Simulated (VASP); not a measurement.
# ScPd3 (Pm-3m) in VASP: further runs

The runs below take ScPd3 through relaxation of cell and atoms, single point, with LDA.

Everything below comes from runs of VASP 6.6.1. Logs are shortened: lines on timing, memory, paths and dates and some standing lists are left out, and cuts for length are marked.

### Step 1. The cell of the first run

It takes space group Pm-3m (No. 221, cubic). Conventional cell: a = 3.980 Å, b = 3.980 Å, c = 3.980 Å, α = 90.00°, β = 90.00°, γ = 90.00°. Sc (site symmetry m-3m) has 12 Pd at 2.81 Å within 3.7 Å. Within 3.7 Å of Pd (site symmetry 4/mmm) lie 4 Sc at 2.81 Å and 8 Pd at 2.81 Å.

### Step 2. Relaxation of cell and atoms, LDA, target pressure 30 GPa, at which the enthalpy is minimised

The input, INCAR:

```
SYSTEM = ScPd3
ALGO     = Normal         ! electronic algorithm
EDIFF    = 1E-7           ! SCF threshold, eV
EDIFFG   = -0.03          ! ionic threshold
ENCUT    = 500            ! plane-wave cutoff, eV
GGA      = CA             ! functional
GGA_COMPAT= .False.      
IBRION   = 2              ! ionic algorithm
ISIF     = 3              ! what is computed and relaxed
ISMEAR   = 0              ! smearing method
LASPH    = .True.         ! aspherical terms in the spheres
LCHARG   = .False.        ! write CHGCAR
LREAL    = .False.        ! projectors in reciprocal space
LWAVE    = .False.        ! write WAVECAR
NELM     = 120            ! most SCF steps
NELMIN   = 4            
NSW      = 50             ! ionic steps
PREC     = Accurate       ! precision mode
PSTRESS  = 300.0        
SIGMA    = 0.05           ! smearing width, eV
```

The input, KPOINTS:

```
k-points
0
Gamma
  6 6 6
  0 0 0
```

The input, POSCAR:

```
ScPd3
1.0
    3.9800000000      0.0000000000      0.0000000000
    0.0000000000      3.9800000000      0.0000000000
    0.0000000000      0.0000000000      3.9800000000
Sc Pd
1 3
Direct
    0.0000000000      0.0000000000      0.0000000000
    0.0000000000      0.5000000000      0.5000000000
    0.5000000000      0.0000000000      0.5000000000
    0.5000000000      0.5000000000      0.0000000000
```

Potentials or basis: VASP PAW LDA potentials, release 64 (Sc_sv, Pd).

Started as:

```bash
> cat potpaw_LDA.64/Sc_sv/POTCAR potpaw_LDA.64/Pd/POTCAR > POTCAR
> mpirun -np 1 vasp_std > vasp.out
```

OUTCAR:

```text
SYSTEM = ScPd3
   EDIFF = 1E-7
   EDIFFG = -0.03
   ENCUT = 500
   GGA = CA
   IBRION = 2
   ISIF = 3
   ISMEAR = 0
   LASPH = .True.
   LREAL = .False.
   NELM = 120
   NELMIN = 4
   NSW = 50
   PREC = Accurate
   PSTRESS = 300.0

 ion  position               nearest neighbor table
   1  0.000  0.000  0.000-   2 2.81   3 2.81   4 2.81   2 2.81   3 2.81   2 2.81   4 2.81   2 2.81
                             3 2.81   4 2.81   3 2.81   4 2.81
   2  0.000  0.500  0.500-   1 2.81   3 2.81   4 2.81   1 2.81   4 2.81   1 2.81   3 2.81   1 2.81
                             3 2.81   4 2.81   4 2.81   3 2.81
   3  0.500  0.000  0.500-   1 2.81   2 2.81   4 2.81   1 2.81   4 2.81   2 2.81   4 2.81   4 2.81
                             1 2.81   2 2.81   1 2.81   2 2.81
   4  0.500  0.500  0.000-   1 2.81   2 2.81   3 2.81   2 2.81   3 2.81   1 2.81   3 2.81   3 2.81
                             1 2.81   2 2.81   2 2.81   1 2.81

  LATTYP: Found a simple cubic cell.
 ALAT       =     3.9800000000

  Lattice vectors:

 A1 = (   3.9800000000,   0.0000000000,   0.0000000000)
 A2 = (   0.0000000000,   3.9800000000,   0.0000000000)
 A3 = (   0.0000000000,   0.0000000000,   3.9800000000)

Analysis of symmetry for initial positions (statically):
=====================================================================
 Subroutine PRICEL returns:
 Original cell was already a primitive cell.

 Routine SETGRP: Setting up the symmetry group for a
 simple cubic supercell.

 Subroutine GETGRP returns: Found 48 space group operations
 (whereof 48 operations were pure point group operations)
 out of a pool of 48 trial point group operations.

The static configuration has the point symmetry O_h .

Analysis of symmetry for dynamics (positions and initial velocities):
=====================================================================
 Subroutine PRICEL returns:
 Original cell was already a primitive cell.

 Routine SETGRP: Setting up the symmetry group for a
 simple cubic supercell.

 Subroutine GETGRP returns: Found 48 space group operations
 (whereof 48 operations were pure point group operations)
 out of a pool of 48 trial point group operations.

The dynamic configuration has the point symmetry O_h .

 Subroutine INISYM returns: Found 48 space group operations
 (whereof 48 operations are pure point group operations),
 and found     1 'primitive' translations

----------------------------------------------------------------------------------------

                                     Primitive cell

  volume of cell :      63.0448

  direct lattice vectors                    reciprocal lattice vectors
     3.980000000  0.000000000  0.000000000     0.251256281  0.000000000  0.000000000
     0.000000000  3.980000000  0.000000000     0.000000000  0.251256281  0.000000000
     0.000000000  0.000000000  3.980000000     0.000000000  0.000000000  0.251256281

  length of vectors
[... 70 lines left out ...]
   NGXF,Y,Z  is equivalent  to a cutoff of  25.06, 25.06, 25.06 a.u.
 SYSTEM =  ScPd3
   PREC   = accura    normal or accurate (medium, high low for compatibility)
   ISTART =      0    job   : 0-new  1-cont  2-samecut
   ICHARG =      2    charge: 1-file 2-atom 10-const
   ISPIN  =      1    spin polarized calculation?
   LNONCOLLINEAR =      F non collinear calculations
   LSORBIT =      F    spin-orbit coupling
   LASPH  =      T    aspherical Exc in radial PAW
   ENCUT  =  500.0 eV  36.75 Ry    6.06 a.u.   7.26  7.26  7.26*2*pi/ulx,y,z
   NELM   =    120;   NELMIN=  4; NELMDL= -5     # of ELM steps
   EDIFF  = 0.1E-06   stopping-criterion for ELM
   LREAL  =      F    real-space projection
   EDIFFG = -.3E-01   stopping-criterion for IOM
   NSW    =     50    number of steps for IOM
   IBRION =      2    ionic relax: 0-MD 1-quasi-New 2-CG
   NFREE  =      1    steps in history (QN), initial steepest desc. (CG)
   ISIF   =      3    stress and relaxation
   ISYM   =      2    0-nonsym 1-usesym 2-fastsym
   POTIM  = 0.5000    time-step for ionic-motion
   TEBEG  =    0.0;   TEEND  =   0.0 temperature during run
   PSTRESS=  300.0 pullay stress
   NELECT =      41.0000    total number of electrons
   NUPDOWN=      -1.0000    fix difference up-down
   EMIN   =  10.00;   EMAX   =-10.00  energy-range for DOS
   EFERMI =   0.00;   METHOD = LEGACY
   ISMEAR =     0;   SIGMA  =   0.05  broadening in eV -4-tet -1-fermi 0-gaus
   EFERMI_NEDOS =   21; number of points for ismear=-14 and -15
   IALGO  =     38    algorithm
   IMIX   =      4    mixing-type and parameters
     AMIX     =   0.40;   BMIX     =  1.00
     AMIX_MAG =   1.60;   BMIX_MAG =  1.00
  volume/ion in A,a.u.               =      15.76       106.36
  Fermi-wavevector in a.u.,A,eV,Ry     =   1.418360  2.680311 27.371441  2.011744
  Thomas-Fermi vector in A             =   2.539493
   LORBIT       =      0    0 simple, 1 ext, 2 COOP (PROOUT), +10 PAW based schemes
   GGA     = CA    functional components
   LHFCALC =     F    Hartree Fock is set to
   AEXX    =    0.0000 exact exchange contribution
   IVDW    =     0    specifies the selected vdW correction
   LEPSILON=     F    determine dielectric tensor
   LRPA    =     F    only Hartree local field effects (RPA)
 conjugate gradient relaxation of ions
 non-spin polarized calculation
 Gauss-broadening in eV      SIGMA  =   0.05
  energy-cutoff  :      500.00
  volume of cell :       63.04
 maximum number of plane-waves:      1628
 NGX is ok and might be reduce to    30

--------------------------------------- Ionic step        1  -------------------------------------------

 number of electron      40.9999987 magnetization

 Free energy of the ion-electron system (eV)
  ---------------------------------------------------
  ext. energy  EPLUGINS =         0.00000000
  ---------------------------------------------------
  free energy    TOTEN  =       -29.62530344 eV

  energy without entropy =      -29.62009510  energy(sigma->0) =      -29.62269927

 E-fermi :   8.2187     XC(G=0): -12.8697

 val. band max:        8.1534918083   @ k =   0.1667   0.1667   0.1667
 cond. band min:       8.2304134388   @ k =   0.3333   0.3333   0.1667
 fundamental gap:      0.0769216306
 Fermi energy:         8.2186834621

 k-point     1 :       0.0000    0.0000    0.0000
  band No.  band energies     occupation
      1     -40.4042      2.00000
      2     -19.3770      2.00000
      3     -19.3770      2.00000
      4     -19.3770      2.00000
      5       1.5202      2.00000
      6       3.3115      2.00000
[... 688 lines left out ...]
--------------------------------------- Ionic step        5  -------------------------------------------

 number of electron      40.9999998 magnetization

 Free energy of the ion-electron system (eV)
  ---------------------------------------------------
  ext. energy  EPLUGINS =         0.00000000
  ---------------------------------------------------
  free energy    TOTEN  =       -29.15806168 eV

  energy without entropy =      -29.15373079  energy(sigma->0) =      -29.15589623

 E-fermi :  10.8343     XC(G=0): -13.9132

 val. band max:       10.8143888080   @ k =   0.1667   0.1667   0.0000
 cond. band min:      10.8827096777   @ k =   0.3333   0.1667   0.1667
 fundamental gap:      0.0683208698
 Fermi energy:        10.8343341722

 k-point     1 :       0.0000    0.0000    0.0000
  band No.  band energies     occupation
      1     -37.1922      2.00000
      2     -16.2471      2.00000
      3     -16.2471      2.00000
      4     -16.2471      2.00000
      5       3.1548      2.00000
      6       4.5634      2.00000
[... 564 lines left out ...]
  energy  without entropy=      -29.1537307857  energy(sigma->0) =      -29.15589623

  enthalpy is  TOTEN    =       -19.2649364978 eV   P V=        9.8931251830

 reached required accuracy - stopping structural energy minimisation
```

OSZICAR:

```text
N       E                     dE             d eps       ncg     rms          rms(c)
DAV:   1     0.382935667410E+03    0.38294E+03   -0.18872E+04   968   0.174E+03
DAV:   2     0.645869301763E+01   -0.37648E+03   -0.37247E+03  1016   0.487E+02
DAV:   3    -0.306817856648E+02   -0.37140E+02   -0.36025E+02  1600   0.119E+02
[... 56 lines left out ...]
DAV:   4    -0.291579900543E+02    0.10230E-02   -0.49893E-03  1568   0.713E-01    0.184E-01
DAV:   5    -0.291580998740E+02   -0.10982E-03   -0.55768E-04  1232   0.155E-01    0.589E-02
DAV:   6    -0.291580615978E+02    0.38276E-04   -0.19856E-04  1560   0.127E-01    0.829E-03
DAV:   7    -0.291580617303E+02   -0.13241E-06   -0.28431E-06  1392   0.143E-02    0.410E-03
DAV:   8    -0.291580616895E+02    0.40789E-07   -0.10508E-06  1568   0.974E-03    0.814E-04
DAV:   9    -0.291580616808E+02    0.86557E-08   -0.30568E-08   656   0.177E-03
   5 F= -.19264936E+02 E0= -.19262771E+02  d E =-.144447E+01
```

CONTCAR:

```text
ScPd3
   1.00000000000000
     3.7523868964836491    0.0000000000000000    0.0000000000000000
     0.0000000000000000    3.7523868964836491    0.0000000000000000
    -0.0000000000000000    0.0000000000000000    3.7523868964836491
  Sc              Pd
     1     3
Direct
     0.0000000000000000    0.0000000000000000    0.0000000000000000
     0.0000000000000000    0.5000000000000000    0.5000000000000000
     0.5000000000000000    0.0000000000000000    0.5000000000000000
     0.5000000000000000    0.5000000000000000    0.0000000000000000

  0.00000000E+00  0.00000000E+00  0.00000000E+00
  0.00000000E+00  0.00000000E+00  0.00000000E+00
  0.00000000E+00  0.00000000E+00  0.00000000E+00
  0.00000000E+00  0.00000000E+00  0.00000000E+00
```

Wall time 1.9 min (1 thread of Intel Xeon 8481C, shared host); peak memory 0.17 GiB.

What came out:

```yaml
Free_energy: -29.1581 eV
Relaxed_volume: 13.21 Å³/atom
Relaxed_cell: a = 3.752 Å, b = 3.752 Å, c = 3.752 Å, α = 90.00°, β = 90.00°, γ = 90.00°
Space_group_after_relaxing_to_0.1_Å: Pm-3m (No. 221)
Energy_change_on_relaxing_the_run_minimises_the_enthalpy: +116.8 meV/atom
Ionic_steps: 5
Pressure_after_relaxing: 30.1 GPa
Band_gap_on_the_k_mesh: zero (an odd number of electrons rules out a gap without spin polarisation)
```

The path:
```tsv
step	energy change (eV)	largest force (eV/Å)	pressure (GPa)	volume (Å³)
1	0.0000	0.0000	-8.96	63.04
2	18.3937	0.0000	395.30	34.14
3	0.2301	0.0000	21.75	54.31
4	0.3505	0.0000	26.16	53.50
5	0.4672	0.0000	30.09	52.84
```

Final structure:
```xyz
4
Lattice="3.7524 0.0000 0.0000 0.0000 3.7524 0.0000 0.0000 0.0000 3.7524" Properties=species:S:1:pos:R:3 pbc="T T T"
Sc    0.0000    0.0000    0.0000
Pd    0.0000    1.8762    1.8762
Pd    1.8762    0.0000    1.8762
Pd    1.8762    1.8762    0.0000
```

Levels at points of the mesh, in eV from the Fermi level:
| k point | band 18 | band 19 | band 20 | band 21 | band 22 | band 23 |
| --- | --- | --- | --- | --- | --- | --- |
| (0.00, 0.00, 0.00) | 0.31 | 0.31 | 0.31 | 3.64 | 3.64 | 3.77 |
| (0.50, 0.00, 0.00) | -1.92 | -1.86 | -0.87 | 0.32 | 1.97 | 1.97 |
| (0.50, 0.50, 0.00) | -2.36 | -1.78 | -1.64 | -1.00 | 2.55 | 2.56 |
| (0.50, 0.50, 0.50) | -0.13 | -0.13 | 0.65 | 1.35 | 1.35 | 1.35 |

Caveat: the cell is relaxed towards a set pressure, so the run minimises the enthalpy, not the energy; the volume moved by over 15 % at a fixed basis, so the end points are rough.

### Step 3. Single point, LDA

This run uses another cell than the first one, of 18.15 Å³/atom.

The input, INCAR:

```
SYSTEM = ScPd3
  PREC = Accurate
  ENCUT = 500
  EDIFF = 1E-6
  ISMEAR = 0
  SIGMA = 0.05
  LREAL = .False.
  LASPH = .True.
  NELM = 120
  ALGO = Normal
  ISIF = 2
  LWAVE = .False.
  LCHARG = .False.
  GGA = CA
  NBANDS = 28
  GGA_COMPAT = .False.
```

The input, KPOINTS:

```
regular mesh
0
Gamma
  6 6 6
  0 0 0
```

The input, POSCAR:

```
ScPd3
1.0
    4.1719067714      0.0000000000      0.0000000000
    0.0000000000      4.1719067714      0.0000000000
    0.0000000000      0.0000000000      4.1719067714
Sc Pd
1 3
Direct
    0.0000000000      0.0000000000      0.0000000000
    0.5000000000      0.0000000000      0.0000000000
    0.0000000000      0.0000000000      0.5000000000
    0.0000000000      0.5000000000      0.0000000000
```

Potentials or basis: VASP PAW LDA potentials, release 64 (Sc_sv, Pd).

Started as:

```bash
> cat potpaw_LDA.64/Sc_sv/POTCAR potpaw_LDA.64/Pd/POTCAR > POTCAR
> mpirun -np 1 vasp_std > vasp.out
```

OUTCAR:

```text
SYSTEM = ScPd3
   PREC = Accurate
   ENCUT = 500
   EDIFF = 1E-6
   ISMEAR = 0
   LREAL = .False.
   LASPH = .True.
   NELM = 120
   ISIF = 2
   GGA = CA

 ion  position               nearest neighbor table
   1  0.000  0.000  0.000-   2 2.09   3 2.09   4 2.09   3 2.09   4 2.09   2 2.09
   2  0.500  0.000  0.000-   1 2.09   1 2.09   4 2.95   3 2.95   4 2.95   3 2.95   3 2.95   4 2.95
                             3 2.95   4 2.95
   3  0.000  0.000  0.500-   1 2.09   1 2.09   4 2.95   2 2.95   2 2.95   4 2.95   4 2.95   4 2.95
                             2 2.95   2 2.95
   4  0.000  0.500  0.000-   1 2.09   1 2.09   3 2.95   3 2.95   2 2.95   2 2.95   3 2.95   3 2.95
                             2 2.95   2 2.95

  LATTYP: Found a simple cubic cell.
 ALAT       =     4.1719067714

  Lattice vectors:

 A1 = (   4.1719067714,   0.0000000000,   0.0000000000)
 A2 = (   0.0000000000,   4.1719067714,   0.0000000000)
 A3 = (   0.0000000000,   0.0000000000,   4.1719067714)

Analysis of symmetry for initial positions (statically):
=====================================================================
 Subroutine PRICEL returns:
 Original cell was already a primitive cell.

 Routine SETGRP: Setting up the symmetry group for a
 simple cubic supercell.

 Subroutine GETGRP returns: Found 48 space group operations
 (whereof 48 operations were pure point group operations)
 out of a pool of 48 trial point group operations.

The static configuration has the point symmetry O_h .

Analysis of symmetry for dynamics (positions and initial velocities):
=====================================================================
 Subroutine PRICEL returns:
 Original cell was already a primitive cell.

 Routine SETGRP: Setting up the symmetry group for a
 simple cubic supercell.

 Subroutine GETGRP returns: Found 48 space group operations
 (whereof 48 operations were pure point group operations)
 out of a pool of 48 trial point group operations.

The dynamic configuration has the point symmetry O_h .

[... 115 lines left out ...]
   IMIX   =      4    mixing-type and parameters
     AMIX     =   0.40;   BMIX     =  1.00
     AMIX_MAG =   1.60;   BMIX_MAG =  1.00
  volume/ion in A,a.u.               =      18.15       122.50
  Fermi-wavevector in a.u.,A,eV,Ry     =   1.353115  2.557017 24.911199  1.830921
  Thomas-Fermi vector in A             =   2.480398
   LORBIT       =      0    0 simple, 1 ext, 2 COOP (PROOUT), +10 PAW based schemes
   GGA     = CA    functional components
   LHFCALC =     F    Hartree Fock is set to
   AEXX    =    0.0000 exact exchange contribution
   IVDW    =     0    specifies the selected vdW correction
   LEPSILON=     F    determine dielectric tensor
   LRPA    =     F    only Hartree local field effects (RPA)
 non-spin polarized calculation
 Gauss-broadening in eV      SIGMA  =   0.05
  energy-cutoff  :      500.00
  volume of cell :       72.61
 maximum number of plane-waves:      1856
   NGX = 15   NGY = 15   NGZ = 15

 number of electron      41.0000006 magnetization

 Free energy of the ion-electron system (eV)
  ---------------------------------------------------
  ext. energy  EPLUGINS =         0.00000000
  ---------------------------------------------------
  free energy    TOTEN  =       -19.09053417 eV

  energy without entropy =      -19.08685931  energy(sigma->0) =      -19.08869674

 E-fermi :   6.4995     XC(G=0): -11.5053

 val. band max:        6.4889124008   @ k =   0.3333   0.1667   0.0000
 cond. band min:       6.5452719081   @ k =   0.5000   0.5000   0.3333
 fundamental gap:      0.0563595074
 Fermi energy:         6.4995073982

 k-point     1 :       0.0000    0.0000    0.0000
  band No.  band energies     occupation
      1     -41.5261      2.00000
      2     -20.6391      2.00000
      3     -20.6391      2.00000
      4     -20.6391      2.00000
      5      -0.3146      2.00000
      6      -0.3146      2.00000
[... 609 lines left out ...]
     27      10.4473      0.00000
     28      10.4473      0.00000

------------------------ aborting loop because EDIFF is reached ----------------------------------------

  FORCE on cell =-STRESS in cart. coord.  units (eV):
  Direction    XX          YY          ZZ          XY          YZ          ZX
  --------------------------------------------------------------------------------------
  -------------------------------------------------------------------------------------
  Total       21.7792802     21.7792802     21.7792802      0.0000000      0.0000000      0.0000000
  in kB      480.5629900    480.5629900    480.5629900      0.0000000      0.0000000      0.0000000
  external PRESSURE =     480.5629900 kB  Pullay stress =       0.0000000 kB

 VOLUME and BASIS-vectors are now :
 -----------------------------------------------------------------------------
  energy-cutoff  :      500.00
  volume of cell :       72.61
      direct lattice vectors                 reciprocal lattice vectors
     4.171906771  0.000000000  0.000000000     0.239698549  0.000000000  0.000000000
     0.000000000  4.171906771  0.000000000     0.000000000  0.239698549  0.000000000
     0.000000000  0.000000000  4.171906771     0.000000000  0.000000000  0.239698549

 POSITION                                       TOTAL-FORCE (eV/Angst)
 -----------------------------------------------------------------------------------
      0.00000      0.00000      0.00000         0.000000      0.000000      0.000000
      2.08595      0.00000      0.00000         0.000000      0.000000      0.000000
      0.00000      0.00000      2.08595         0.000000      0.000000      0.000000
      0.00000      2.08595      0.00000         0.000000      0.000000      0.000000
 -----------------------------------------------------------------------------------
    total drift:                                0.000000      0.000000      0.000000

  FREE ENERGIE OF THE ION-ELECTRON SYSTEM (eV)
  ---------------------------------------------------
  free  energy   TOTEN  =       -19.0905341680 eV

  energy  without entropy=      -19.0868593127  energy(sigma->0) =      -19.08869674
```

stdout:

```text
POSCAR found type information on POSCAR ScPd
 POSCAR found :  2 types and       4 ions
 scaLAPACK will be used
 LDA part: xc-table for (Slater(with rela. corr.)+CA(PZ))
 , standard interpolation
 POSCAR, INCAR and KPOINTS ok, starting setup
 FFT: planning ... GRIDC
 FFT: planning ... GRID_SOFT
 FFT: planning ... GRID
 WAVECAR not read
 entering main loop
```

It took 29 s on 1 thread of Intel Xeon 8481C, shared host; peak memory 0.16 GiB.

Results:

```yaml
Free_energy: -19.0905 eV
Pressure: 48.1 GPa
Band_gap_on_the_k_mesh: zero (an odd number of electrons rules out a gap without spin polarisation)
```

Levels at points of the mesh, in eV from the Fermi level:
```
           k point  band 17  band 18  band 19  band 20  band 21  band 22  band 23  band 24  band 25  band 26
(0.00, 0.00, 0.00)    -1.89    -1.89    -1.89    -1.15     3.39     3.39     3.39     3.76     3.76     6.11
(0.50, 0.00, 0.00)    -2.39    -2.30    -2.01    -1.89    -1.35     3.62     3.64     4.25     4.25     6.03
(0.50, 0.50, 0.00)    -2.37    -2.37    -1.84    -0.65    -0.20     1.16     1.16     2.64     3.95     4.11
(0.50, 0.50, 0.50)    -1.60    -1.60    -1.60    -0.90    -0.90    -0.90     2.39     2.39     2.65     3.95
```

Caveat: the cell stands under pressure.

The gap in the log of VASP goes by the Fermi energy; the results here count the filled bands.